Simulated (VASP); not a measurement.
Write the native input for VASP 6.6.1 that does the following.

* Task: single point
* Functional: PBE
* Potentials or basis: VASP PAW PBE potentials, release 64 (Mn_pv, O)
* Cutoff: 600 eV
* k mesh: 8 × 8 × 8
* Occupations: fermi-dirac, width 0.1 eV
* Spin: collinear spin, ferromagnetic start
* Starting moments: [5.2, 0.0] μB
* Dipole correction: no
* Further INCAR settings: ALGO = Normal; EDIFF = 1e-06; NBANDS = 20

The structure of MnO lies in POSCAR:

```
MnO
1.0
    0.0000000000      2.2191689359      2.2191689359
    2.2191689359      0.0000000000      2.2191689359
    2.2191689359      2.2191689359      0.0000000000
Mn O
1 1
Direct
    0.0000000000      0.0000000000      0.0000000000
    0.5000000000      0.5000000000      0.5000000000
```

One way to write it, as run:

INCAR

```
PREC = Accurate ; ENCUT = 600
EDIFF = 1E-6 ; ISMEAR = -1
SIGMA = 0.1 ; LREAL = F
LASPH = T ; NELM = 200
ALGO = Normal ; ISIF = 2
LWAVE = F ; LCHARG = F
ISPIN = 2 ; MAGMOM = 5.2 0
LORBIT = 11 ; LMAXMIX = 4
GGA = PE ; NBANDS = 20
GGA_COMPAT = F
```

KPOINTS

```
regular mesh
0
Gamma
  8 8 8
```

Potentials or basis: VASP PAW PBE potentials, release 64 (Mn_pv, O).

Command:

```bash
$ cat potpaw_PBE.64/Mn_pv/POTCAR potpaw_PBE.64/O/POTCAR > POTCAR
$ mpirun -np 1 vasp_std > vasp.out
```

It gave:

| Item | Value |
| --- | --- |
| Pressure | 0.0 GPa |
| Net moment | 4.73 μB per cell |
| Site moments | Mn +4.30; O +0.20 μB |
| Valence electrons inside the program's atomic spheres | Mn 11.36; O 4.97 |

Caveat: a cell with one magnetic atom can't hold antiferromagnetic order, which such compounds often take.

Wall time 46 s on 1 thread of Intel Xeon 8481C, with other jobs on the host, peak memory 0.18 GiB.
